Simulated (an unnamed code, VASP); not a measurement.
## One calculation of GaSb, two programs

```xyz
2
Lattice="-2.9793 2.9793 1.3625 2.9793 -2.9793 1.3625 2.9793 2.9793 -1.3625" Properties=species:S:1:pos:R:3 pbc="T T T"
Ga    2.9793    0.0000    0.6813
Sb    0.0000    0.0000    0.0000
```

Alike in both runs: task single point; functional PBE; k mesh 24 × 24 × 24; occupations gaussian, width 0.15 eV; no spin polarisation.

|  | VASP | unnamed code |
| --- | --- | --- |
| version | VASP 6.6.1 | unnamed code |
| potentials or method | VASP PAW PBE potentials, release 64 (Ga_d, Sb) | scalar-relativistic, plane waves, PAW |
| plane-wave cutoff (eV) | 520 | 420 |
| valence electrons in the cell | 18 | 28 |

|  | VASP | unnamed code | unnamed code less VASP |
| --- | --- | --- | --- |
| gap on the k mesh at the Fermi level (eV) | none | none | - |
| pressure (GPa) | 4.0 | 3.9 | -0.08 |
| traceless stress, the component that is largest in VASP (GPa) | 11.65 | 11.53 | -0.126 |

A gap of «none» marks a metal or a gap that the smearing closes. The functional is the same, so the differences come from potentials, cutoffs and numerics. VASP's potentials hold 18 valence electrons a cell and the unnamed code's 28, so a difference there can come from the potentials and not from the codes.

Neither program's run includes spin-orbit coupling.

Cost of the runs:

- unnamed code: 39 s of wall time on 1 thread of an Intel Xeon 6975P-C (Granite Rapids), started by `dft run input.yaml --threads 1 --pin off --max-ram 2560MiB --backend cpu --events-out ev --progress --plain --runs-dir out`.

Each time is that of a single run on a host shared with other jobs, which can slow it. A run may also have computed things that aren't shown. The unnamed code was a development build. These times show the scale of the cost.
